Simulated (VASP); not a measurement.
Rh, 2 atoms in the cell. It takes space group P6_3/mmc (No. 194, hexagonal). Conventional cell: a = 2.502 Å, b = 2.502 Å, c = 5.275 Å, α = 90.00°, β = 90.00°, γ = 120.00°. Within 3.3 Å of Rh (site symmetry -6m2) lie 12 Rh at 2.50 to 3.01 Å. This isn't the form of Rh at room conditions, which is fcc. This cell differs from its parent crystal: ratio of the length along z to the lengths across it x 1.3, volume and fractional coordinates fixed.

* Program: VASP 6.6.1
* Task: single point
* Functional: r2SCAN
* Potentials or basis: VASP PAW PBE potentials, release 64 (Rh_pv)
* Cutoff: 520 eV
* k mesh: 24 × 24 × 12
* Occupations: gaussian, width 0.15 eV
* Spin: no spin polarisation
* Dipole correction: no
* Further INCAR settings: ALGO = Normal; EDIFF = 1e-06; NBANDS = 22

Potentials or basis: VASP PAW PBE potentials, release 64 (Rh_pv).

Launch:

```bash
$ cat potpaw_PBE.64/Rh_pv/POTCAR > POTCAR
$ cp INCAR.step1 INCAR
$ mpirun -np 1 vasp_std > vasp.out
$ cp INCAR.step2 INCAR
$ mpirun -np 1 vasp_std > vasp.out
```

Hardware: 1 thread of Intel(R) Xeon(R) 6975P-C (Granite Rapids), with other jobs on the host.

Question: Estimate the wall time of this run.

Answer: Run time: 6.9 min on 1 thread of Intel(R) Xeon(R) 6975P-C (Granite Rapids), on a shared host, peak memory 0.31 GiB. Counts: k points 427.
